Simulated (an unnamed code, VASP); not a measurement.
# HfCl5 in VASP and in the unnamed code

Contents of INCAR:

```
SYSTEM = HfCl5
PREC     = Accurate       ! precision mode
ENCUT    = 600            ! plane-wave cutoff, eV
EDIFF    = 1E-7           ! SCF threshold, eV
ISMEAR   = 0              ! smearing method
SIGMA    = 0.1            ! smearing width, eV
LREAL    = .False.        ! projectors in reciprocal space
LASPH    = .True.         ! aspherical terms in the spheres
NELM     = 100            ! most SCF steps
ALGO     = Normal         ! electronic algorithm
ISIF     = 3              ! what is computed and relaxed
LWAVE    = .False.        ! write WAVECAR
LCHARG   = .False.        ! write CHGCAR
GGA      = PE             ! functional
IBRION   = 2              ! ionic algorithm
NSW      = 90             ! ionic steps
EDIFFG   = -0.04          ! ionic threshold
```

KPOINTS

```
regular mesh
0
Gamma
  3 3 3
  0 0 0
```

POSCAR

```
HfCl5
1.0
    3.2882904700      1.8984953900      4.4257213100
   -3.2882904700      1.8984953900      4.4257213100
    0.0000000000     -3.7969907800      4.4257213100
Hf Cl
1 5
Direct
    0.5000000000      0.5000000000      0.5000000000
    0.0000000000      0.0000000000      0.5000000000
    0.5000000000      0.0000000000      0.0000000000
    0.0000000000      0.5000000000      0.0000000000
    0.3239916700      0.3239916700      0.3239916700
    0.6760083300      0.6760083300      0.6760083300
```

Input for the unnamed code:

```yaml
crystal:
  lattice:
    - [3.28829047, 1.89849539, 4.42572131]
    - [-3.28829047, 1.89849539, 4.42572131]
    - [0.0, -3.79699078, 4.42572131]
  atoms:
    - { symbol: Hf, position: [0.5, 0.5, 0.5] }
    - { symbol: Cl, position: [0.0, 0.0, 0.5] }
    - { symbol: Cl, position: [0.5, 0.0, 0.0] }
    - { symbol: Cl, position: [0.0, 0.5, 0.0] }
    - { symbol: Cl, position: [0.32399167, 0.32399167, 0.32399167] }
    - { symbol: Cl, position: [0.67600833, 0.67600833, 0.67600833] }
basis:
  ecutwfc: 420
kpoints:
  mp_grid: { grid: [3, 3, 3] }
hamiltonian:
  xc: pbe
scf:
  occupations: { method: gaussian, width: 0.1 }
  lower_state_search: "off"
output:
  forces: true
  stress: true
  eigenvalues: true
relax:
  adjacent_minimum: "off"
  f_tol: 0.04
  max_steps: 70
  cell: { stress_tol: 0.4 }
```

Alike in both runs: task relaxation of cell and atoms; functional PBE; k mesh 3 × 3 × 3; occupations gaussian, width 0.1 eV; no spin polarisation.

|  | VASP | unnamed code |
| --- | --- | --- |
| version | VASP 6.6.1 | unnamed code |
| potentials or method | VASP PAW PBE potentials, release 64 (Hf_pv, Cl) | scalar-relativistic, plane waves, PAW |
| plane-wave cutoff (eV) | 600 | 420 |
| valence electrons in the cell | 45 | 61 |

|  | VASP | unnamed code | unnamed code less VASP |
| --- | --- | --- | --- |
| gap on the k mesh at the Fermi level, each at its own relaxed structure (eV) | none | none | - |
| relaxed volume (Å³/atom) | 30.86 | 30.75 | -0.110 |
| relaxed length of the cell vector where the two differ most in proportion (Å) | 7.451 | 7.422 | -0.0284 |

A gap of «none» marks a metal or a gap that the smearing closes. VASP's potentials hold 45 valence electrons a cell and the unnamed code's 61, so a difference there can come from the potentials and not from the codes.

The k mesh is coarse, so the values compare programs but aren't converged. Neither program's run includes spin-orbit coupling.

Cost of the runs:

|  | VASP | unnamed code |
| --- | --- | --- |
| wall time | not given | 121 s |
| run on | 1 core | 1 thread |
| processor | AMD EPYC 7R43 (Zen 3) | AMD EPYC (Zen 3) |
| launch command | `mpirun -np 1 vasp_std > vasp.out` | `dft run input.yaml --threads 1 --pin off --max-ram 2560MiB --backend cpu --events-out ev --progress --plain --runs-dir out` |

Each run was timed once on a host shared with other jobs, which can slow it. The unnamed code's time covers its whole relaxation, of 15 steps. The unnamed code was a development build. These times show the scale of the cost.
